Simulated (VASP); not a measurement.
A run of VASP 6.6.1:

Contents of INCAR:

```
PREC = Accurate
ENCUT = 600
EDIFF = 1E-7
ISMEAR = 0
SIGMA = 0.1
LREAL = F
LASPH = T
NELM = 120
ALGO = Normal
ISIF = 3
LWAVE = F
LCHARG = F
GGA = PE
IBRION = 2
NSW = 90
EDIFFG = -0.04
GGA_COMPAT = F
NELMIN = 4
```

File KPOINTS:

```
regular mesh
0
Gamma
  4 4 4
```

POSCAR

```
LuBe6
1.0
   -2.8161862200      2.8161862200      2.8161862200
    2.8161862200     -2.8161862200      2.8161862200
    2.8161862200      2.8161862200     -2.8161862200
Lu Be
1 6
Direct
    0.0000000000      0.0000000000      0.0000000000
    0.0000000000      0.2913928600      0.2913928600
    0.0000000000      0.7086071400      0.7086071400
    0.2913928600      0.0000000000      0.2913928600
    0.7086071400      0.0000000000      0.7086071400
    0.2913928600      0.2913928600      0.0000000000
    0.7086071400      0.7086071400      0.0000000000
```

Potentials or basis: VASP PAW PBE potentials, release 64 (Lu, Be).

The run is started by

```console
$ cat potpaw_PBE.64/Lu/POTCAR potpaw_PBE.64/Be/POTCAR > POTCAR
$ mpirun -np 1 vasp_std > vasp.out
```

Hardware: 1 thread of Intel Xeon 8481C (shared host).

How long does it take, and how much memory?

Wall time 12 min on 1 thread of Intel Xeon 8481C, with other jobs on the host, peak memory 0.27 GiB. Counts: scf iterations 222, k points 8, ion steps 12.
